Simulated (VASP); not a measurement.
Input of a VASP 6.6.1 run:

Contents of INCAR:

```
ALGO     = Normal         # electronic algorithm
EDIFF    = 1E-8           # SCF threshold, eV
ENCUT    = 600            # plane-wave cutoff, eV
IBRION   = 6              # ionic algorithm
ISIF     = 3              # what is computed and relaxed
ISMEAR   = 0              # smearing method
LASPH    = True           # aspherical terms in the spheres
LCHARG   = True           # write CHGCAR
LREAL    = False          # projectors in reciprocal space
LWAVE    = False          # write WAVECAR
NELM     = 80             # most SCF steps
NFREE    = 2            
NSW      = 1              # ionic steps
POTIM    = 0.015          # step
PREC     = Accurate       # precision mode
SIGMA    = 0.01           # smearing width, eV
```

Contents of KPOINTS:

```
k-points
0
Gamma
  6 6 6
```

POSCAR

```
InP
1.0
    0.0000000000      2.9136709924      2.9136709924
    2.9136709924      0.0000000000      2.9136709924
    2.9136709924      2.9136709924      0.0000000000
In P
1 1
Direct
    0.0000000000      0.0000000000      0.0000000000
    0.7500000000      0.7500000000      0.7500000000
```

Potentials or basis: VASP PAW LDA potentials, release 64 (In_d, P).

Command:

```console
$ cat potpaw_LDA.64/In_d/POTCAR potpaw_LDA.64/P/POTCAR > POTCAR
$ mpirun -np 1 vasp_std > vasp.out
```

(1) What does it give for the elastic constants C11, C12, C44?

(2) Estimate the Voigt bulk modulus.

(3) Predict the highest phonon frequency at Γ, LO-TO splitting left out.

Answers

(1) 101, 57, 46 GPa.

(2) 72 GPa.

(3) 303 cm⁻¹.

The LDA elastic-constant run behind this (2 atoms in its input) needed 6.7 min on one MPI rank of Intel Xeon Platinum 8259CL (Skylake/Cascade Lake). The host was shared with other jobs.
